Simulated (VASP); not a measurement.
Write the native input for VASP 6.6.1 that does the following.

* Task: single point
* Functional: PBEsol
* Potentials or basis: VASP PAW PBE potentials, release 64 (W_sv)
* Cutoff: 500 eV
* k mesh: 8 × 8 × 8
* Occupations: gaussian, width 0.1 eV
* Spin: no spin polarisation
* Dipole correction: no
* Further INCAR settings: ALGO = Normal; EDIFF = 1e-06; NBANDS = 13

The structure of W lies in POSCAR:

```
W
1.0
    0.0000000000      1.9958246225      1.9958246225
    1.9958246225      0.0000000000      1.9958246225
    1.9958246225      1.9958246225      0.0000000000
W
1
Direct
    0.0000000000      0.0000000000      0.0000000000
```

This isn't the form of W at room conditions, which is bcc.

One way to write it, as run:

INCAR

```
ALGO = Normal
EDIFF = 1E-6
ENCUT = 500
GGA = PS
GGA_COMPAT = False
ISIF = 2
ISMEAR = 0
LASPH = True
LCHARG = False
LREAL = False
LWAVE = False
NBANDS = 13
NELM = 120
PREC = Accurate
SIGMA = 0.1
```

KPOINTS

```
k-points
0
Gamma
  8 8 8
```

Potentials or basis: VASP PAW PBE potentials, release 64 (W_sv).

Run with:

```bash
$ cat potpaw_PBE.64/W_sv/POTCAR > POTCAR
$ mpirun -np 1 vasp_std > vasp.out
```

Results of the run:

```
Pressure               : 2.7 GPa
Band gap on the k mesh : zero (bands 7 and 8 overlap by 3.86 eV)
```

Caveat: the PAW data sets were made with another functional, which shifts forces and pressure a little; spin-orbit coupling is left out, which moves the levels of the heavy elements.

Wall time 4.9 s on 1 thread of Intel(R) Xeon(R) Processor (Emerald Rapids), with other jobs on the host, peak memory 0.14 GiB.
